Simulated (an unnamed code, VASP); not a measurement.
**TlCl in VASP and in the unnamed code**

```xyz
2
Lattice="3.6939 0.0000 0.0000 0.0000 3.6939 0.0000 0.0000 0.0000 3.6939" Properties=species:S:1:pos:R:3 pbc="T T T"
Tl    0.0000    0.0000    0.0000
Cl    1.8469    1.8469    1.8469
```

Alike in both runs: functional LDA; k mesh 10 × 10 × 10; occupations fermi-dirac, width 0.05 eV; no spin polarisation.

The unnamed code relaxed the structure, and its values are those at the end. VASP's run is a single point on that final structure, the one shown.

|  | VASP | unnamed code |
| --- | --- | --- |
| version | VASP 6.6.1 | unnamed code |
| potentials or method | VASP PAW LDA potentials, release 64 (Tl_d, Cl) | PAW with the unnamed code's default frozen-core files, scalar-relativistic |
| plane-wave cutoff (eV) | 500 | 420 |
| valence electrons in the cell | 20 | 20 |

```csv
,VASP,unnamed code,unnamed code less VASP
pressure (GPa),0.0,0.0,0.00
```

LDA's correlation is that of Perdew and Zunger in VASP and of Perdew and Wang (1992) in the unnamed code.

Neither program's run includes spin-orbit coupling.

How long it took:

- unnamed code: 9 s of wall time on 1 thread of an Arm Neoverse V2, started by `dft run input.yaml --threads 1 --pin off --max-ram 3072MiB --backend cpu --events-out ev --progress --plain --runs-dir out`.

Each run was timed once on a host shared with other jobs, which can slow it. The unnamed code's time covers its whole relaxation, of 5 steps. The unnamed code was a development build.
